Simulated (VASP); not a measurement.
# BAs in VASP: single point with PBE+D3(BJ)

Aim: the single point of BAs with PBE+D3(BJ).

All numbers are computed with VASP 6.6.1; they aren't measurements. Logs are shortened: lines on timing, memory, paths and dates and some standing lists are left out, and cuts for length are marked.

## (1) The cell of the first run

The cell holds a slab with vacuum, 4 atoms: a = 3.375 Å, b = 3.375 Å, c = 17.500 Å, α = 90.00°, β = 90.00°, γ = 120.00°.

## (2) Single point, PBE+D3(BJ) (layers slid over each other)

INCAR

```
SYSTEM = BAs
PREC = Accurate
ENCUT = 420
EDIFF = 1E-6
ISMEAR = 0
SIGMA = 0.05
LREAL = .FALSE.
LASPH = .TRUE.
NELM = 120
ALGO = Normal
ISIF = 2
LWAVE = .FALSE.
LCHARG = .FALSE.
LDIPOL = .TRUE.
IDIPOL = 3
DIPOL = 0.5 0.5 0.352
GGA = PE
IVDW = 12
NBANDS = 16
GGA_COMPAT = .FALSE.
NELMDL = -8
```

KPOINTS

```
regular mesh
0
G
  9 9 1
  0 0 0
```

POSCAR

```
BAs
1.0
    3.3752581671      0.0000000000      0.0000000000
   -1.6876290836      2.9230593170      0.0000000000
    0.0000000000      0.0000000000     17.5000000000
B As
2 2
Direct
    0.3333333333      0.6666666667      0.2571428571
    0.3333333333      1.0000000000      0.4474285714
    0.6666666667      0.3333333333      0.2571428571
    0.6666666667      0.6666666667      0.4474285714
```

Potentials or basis: VASP PAW PBE potentials, release 64 (B, As).

Started as:

```bash
cat potpaw_PBE.64/B/POTCAR potpaw_PBE.64/As/POTCAR > POTCAR
mpirun -np 1 vasp_std > vasp.out
```

OUTCAR:

```text
SYSTEM = BAs
   PREC = Accurate
   ENCUT = 420
   EDIFF = 1E-6
   ISMEAR = 0
   LREAL = .FALSE.
   LASPH = .TRUE.
   NELM = 120
   ISIF = 2
   GGA = PE
   IVDW = 12
   NELMDL = -8
 IVDW          = 12

 ion  position               nearest neighbor table
   1  0.333  0.667  0.257-   3 1.95   3 1.95   3 1.95
   2  0.333  0.000  0.447-   4 1.95   4 1.95   4 1.95
   3  0.667  0.333  0.257-   1 1.95   1 1.95   1 1.95
   4  0.667  0.667  0.447-   2 1.95   2 1.95   2 1.95

  LATTYP: Found a hexagonal cell.
 ALAT       =     3.3752581671
 C/A-ratio  =     5.1847885802

  Lattice vectors:

 A1 = (   3.3752581671,   0.0000000000,   0.0000000000)
 A2 = (  -1.6876290836,   2.9230593170,   0.0000000000)
 A3 = (   0.0000000000,   0.0000000000,  17.5000000000)

Analysis of symmetry for initial positions (statically):
=====================================================================
 Subroutine PRICEL returns:
 Original cell was already a primitive cell.

 Routine SETGRP: Setting up the symmetry group for a
 hexagonal supercell.

 Subroutine GETGRP returns: Found  2 space group operations
 (whereof  1 operations were pure point group operations)
 out of a pool of 24 trial point group operations.

The static configuration has the point symmetry C_1 .
 The point group associated with its full space group is C_2 .

Analysis of symmetry for dynamics (positions and initial velocities):
=====================================================================
 Subroutine PRICEL returns:
 Original cell was already a primitive cell.

 Routine SETGRP: Setting up the symmetry group for a
 hexagonal supercell.

 Subroutine GETGRP returns: Found  2 space group operations
 (whereof  1 operations were pure point group operations)
 out of a pool of 24 trial point group operations.

The dynamic configuration has the point symmetry C_1 .
 The point group associated with its full space group is C_2 .

 Subroutine INISYM returns: Found  2 space group operations
 (whereof  1 operations are pure point group operations),
 and found     1 'primitive' translations

----------------------------------------------------------------------------------------

                                     Primitive cell

  volume of cell :     172.6564

  direct lattice vectors                    reciprocal lattice vectors
     3.375258167  0.000000000  0.000000000     0.296273633  0.171053662  0.000000000
    -1.687629084  2.923059317  0.000000000     0.000000000  0.342107324  0.000000000
     0.000000000  0.000000000 17.500000000     0.000000000  0.000000000  0.057142857

  length of vectors
     3.375258167  3.375258167 17.500000000     0.342107324  0.342107324  0.057142857

  position of ions in fractional coordinates (direct lattice)
     0.333333333  0.666666667  0.257142857
     0.333333333  0.000000000  0.447428571
     0.666666667  0.333333333  0.257142857
     0.666666667  0.666666667  0.447428571

  ion indices of the primitive-cell ions
   primitive index   ion index
                 1           1
                 2           2
                 3           3
                 4           4

----------------------------------------------------------------------------------------

 KPOINTS: regular mesh

Automatic generation of k-mesh.
 Grid dimensions read from file:
 generate k-points for:    9    9    1

 Generating k-lattice:

  Cartesian coordinates                     Fractional coordinates (reciprocal lattice)
     0.032919293  0.019005962  0.000000000     0.111111111  0.000000000  0.000000000
     0.000000000  0.038011925  0.000000000     0.000000000  0.111111111  0.000000000
     0.000000000  0.000000000  0.057142857     0.000000000  0.000000000  1.000000000

  Length of vectors
     0.038011925  0.038011925  0.057142857

  Shift w.r.t. Gamma in fractional coordinates (k-lattice)
     0.000000000  0.000000000  0.000000000

 Subroutine IBZKPT returns following result:
 ===========================================

 Found     25 irreducible k-points:

 Following reciprocal coordinates:
            Coordinates               Weight
  0.000000  0.000000  0.000000      1.000000
  0.111111 -0.000000  0.000000      2.000000
  0.000000  0.111111  0.000000      4.000000
  0.222222 -0.000000  0.000000      2.000000
  0.000000  0.222222  0.000000      4.000000
  0.333333  0.000000  0.000000      2.000000
[... 16 lines left out ...]
 -0.222222 -0.444444  0.000000      4.000000
  0.444444  0.333333  0.000000      4.000000
   k-points           NKPTS =     25   k-points in BZ     NKDIM =     25   number of bands    NBANDS=     16
   number of dos      NEDOS =    301   number of ions     NIONS =      4
   total plane-waves  NPLWV =  69120
   dimension x,y,z NGX =    24 NGY =   24 NGZ =  120
   dimension x,y,z NGXF=    48 NGYF=   48 NGZF=  240
   ions per type =               2   2
   NGX,Y,Z   is equivalent  to a cutoff of  11.82, 11.82, 11.40 a.u.
   NGXF,Y,Z  is equivalent  to a cutoff of  23.64, 23.64, 22.80 a.u.
 SYSTEM =  BAs
   PREC   = accura    normal or accurate (medium, high low for compatibility)
   ISTART =      0    job   : 0-new  1-cont  2-samecut
   ICHARG =      2    charge: 1-file 2-atom 10-const
   ISPIN  =      1    spin polarized calculation?
   LNONCOLLINEAR =      F non collinear calculations
   LSORBIT =      F    spin-orbit coupling
   LASPH  =      T    aspherical Exc in radial PAW
   ENCUT  =  420.0 eV  30.87 Ry    5.56 a.u.   5.64  5.64 29.24*2*pi/ulx,y,z
   NELM   =    120;   NELMIN=  2; NELMDL= -8     # of ELM steps
   EDIFF  = 0.1E-05   stopping-criterion for ELM
   LREAL  =      F    real-space projection
   EDIFFG = 0.1E-04   stopping-criterion for IOM
   NSW    =      0    number of steps for IOM
   IBRION =     -1    ionic relax: 0-MD 1-quasi-New 2-CG
   NFREE  =      0    steps in history (QN), initial steepest desc. (CG)
   ISIF   =      2    stress and relaxation
   ISYM   =      2    0-nonsym 1-usesym 2-fastsym
   POTIM  = 0.5000    time-step for ionic-motion
   TEBEG  =    0.0;   TEEND  =   0.0 temperature during run
   PSTRESS=    0.0 pullay stress
   NELECT =      16.0000    total number of electrons
   NUPDOWN=      -1.0000    fix difference up-down
   EMIN   =  10.00;   EMAX   =-10.00  energy-range for DOS
   EFERMI =   0.00;   METHOD = LEGACY
   ISMEAR =     0;   SIGMA  =   0.05  broadening in eV -4-tet -1-fermi 0-gaus
   EFERMI_NEDOS =   21; number of points for ismear=-14 and -15
   IALGO  =     38    algorithm
   IMIX   =      4    mixing-type and parameters
     AMIX     =   0.40;   BMIX     =  1.00
     AMIX_MAG =   1.60;   BMIX_MAG =  1.00
  volume/ion in A,a.u.               =      43.16       291.29
  Fermi-wavevector in a.u.,A,eV,Ry     =   0.740833  1.399972  7.467343  0.548834
  Thomas-Fermi vector in A             =   1.835330
   LORBIT       =      0    0 simple, 1 ext, 2 COOP (PROOUT), +10 PAW based schemes
   GGA     = PE    functional components
   LHFCALC =     F    Hartree Fock is set to
   AEXX    =    0.0000 exact exchange contribution
   IVDW    =    12    specifies the selected vdW correction
   LEPSILON=     F    determine dielectric tensor
   LRPA    =     F    only Hartree local field effects (RPA)
 non-spin polarized calculation
 Gauss-broadening in eV      SIGMA  =   0.05
  energy-cutoff  :      420.00
  volume of cell :      172.66
 maximum number of plane-waves:      3407
   NGX = 11   NGY = 11   NGZ = 59

 dipolmoment           0.000000      0.000000      0.000007 electrons x Angstroem

 number of electron      15.9999998 magnetization

 dipolmoment           0.000000      0.000000     -0.000003 electrons x Angstroem

 Free energy of the ion-electron system (eV)
  ---------------------------------------------------
  ext. energy  EPLUGINS =         0.00000000
  ---------------------------------------------------
  free energy    TOTEN  =       -21.10331289 eV

  energy without entropy =      -21.10331289  energy(sigma->0) =      -21.10331289

 E-fermi :  -1.1525     XC(G=0):  -4.3083

 val. band max:       -1.4295152804   @ k =   0.3333   0.2222   0.0000
 cond. band min:      -0.8708332745   @ k =   0.4444   0.1111   0.0000
 fundamental gap:      0.5586820059
 Fermi energy:        -1.1525306613

 k-point     1 :       0.0000    0.0000    0.0000
  band No.  band energies     occupation
      1     -15.6934      2.00000
      2     -15.2684      2.00000
      3      -6.4954      2.00000
      4      -4.4994      2.00000
      5      -3.1780      2.00000
      6      -3.1640      2.00000
[... 8 lines left out ...]
     15       3.3043      0.00000
     16       3.3236      0.00000

 k-point     2 :       0.1111   -0.0000    0.0000
  band No.  band energies     occupation
      1     -15.5201      2.00000
      2     -15.0979      2.00000
      3      -6.2999      2.00000
      4      -4.3194      2.00000
      5      -4.2627      2.00000
      6      -4.0879      2.00000
[... 8 lines left out ...]
     15       3.9299      0.00000
     16       4.0778      0.00000

 k-point     3 :       0.0000    0.1111    0.0000
  band No.  band energies     occupation
      1     -15.5194      2.00000
      2     -15.0986      2.00000
      3      -6.2984      2.00000
      4      -4.3511      2.00000
      5      -4.2404      2.00000
      6      -4.0831      2.00000
[... 8 lines left out ...]
     15       3.9428      0.00000
     16       4.0186      0.00000
[... 362 lines left out ...]
 k-point    23 :      -0.2222   -0.4444    0.0000
  band No.  band energies     occupation
      1     -12.9830      2.00000
      2     -12.7533      2.00000
      3      -9.5369      2.00000
      4      -9.2917      2.00000
      5      -7.1289      2.00000
      6      -6.8834      2.00000
[... 8 lines left out ...]
     15       6.1959      0.00000
     16       6.7409      0.00000

 k-point    24 :       0.4444    0.3333    0.0000
  band No.  band energies     occupation
      1     -13.0024      2.00000
      2     -12.7327      2.00000
      3      -9.5138      2.00000
      4      -9.3203      2.00000
      5      -7.1030      2.00000
      6      -6.9035      2.00000
[... 8 lines left out ...]
     15       6.0878      0.00000
     16       6.7190      0.00000

 [... further k-points ...]

------------------------ aborting loop because EDIFF is reached ----------------------------------------

 vacuum level on the upper side and lower side of the slab       (xc-potential included)        -0.165        -0.167

 Edisp (eV)   -0.79401

 E8    (eV) :    -0.3286

  FORCE on cell =-STRESS in cart. coord.  units (eV):
  Direction    XX          YY          ZZ          XY          YZ          ZX
  --------------------------------------------------------------------------------------
  -------------------------------------------------------------------------------------
  Total      -0.03431     0.12136     1.18155    -0.13481     0.38529    -0.22244
  in kB      -0.31834     1.12615    10.96427    -1.25096     3.57528    -2.06419
  external pressure =        3.92 kB  Pullay stress =        0.00 kB

 VOLUME and BASIS-vectors are now :
 -----------------------------------------------------------------------------
  energy-cutoff  :      420.00
  volume of cell :      172.66
      direct lattice vectors                 reciprocal lattice vectors
     3.375258167  0.000000000  0.000000000     0.296273633  0.171053662  0.000000000
    -1.687629084  2.923059317  0.000000000     0.000000000  0.342107324  0.000000000
     0.000000000  0.000000000 17.500000000     0.000000000  0.000000000  0.057142857

 POSITION                                       TOTAL-FORCE (eV/Angst)
 -----------------------------------------------------------------------------------
     -0.00000      1.94871      4.50000        -0.023293      0.083532     -0.125817
      1.12509      0.00000      7.83000         0.060694     -0.061938      0.125817
      1.68763      0.97435      4.50000         0.090102     -0.199249     -0.235212
      1.12509      1.94871      7.83000        -0.127503      0.177655      0.235212
 -----------------------------------------------------------------------------------
    total drift:                               -0.000005     -0.000004     -0.000053

  FREE ENERGIE OF THE ION-ELECTRON SYSTEM (eV)
  ---------------------------------------------------
  free  energy   TOTEN  =       -21.8973183104 eV

  energy  without entropy=      -21.8973183104  energy(sigma->0) =      -21.89731831

 vacuum level on the upper side and lower side of the slab         3.309         3.307
```

It took 1.9 min on 1 thread of Intel Xeon 8481C, shared host; peak memory 0.26 GiB.

Results:

```yaml
Free_energy: -21.8973 eV
Largest_force: 0.321 eV/Å
Band_gap_on_the_k_mesh: 0.56 eV (least direct gap 0.65 eV)
Dispersion_energy_per_atom: -0.199 eV
```

Forces on the atoms (eV/Å):
```
B   -0.023  0.084 -0.126
B    0.061 -0.062  0.126
As   0.090 -0.199 -0.235
As  -0.128  0.178  0.235
```

Caveat: the cell differs from its parent crystal (layers slid over each other); semilocal functionals underestimate gaps, and a narrow one can read as zero.
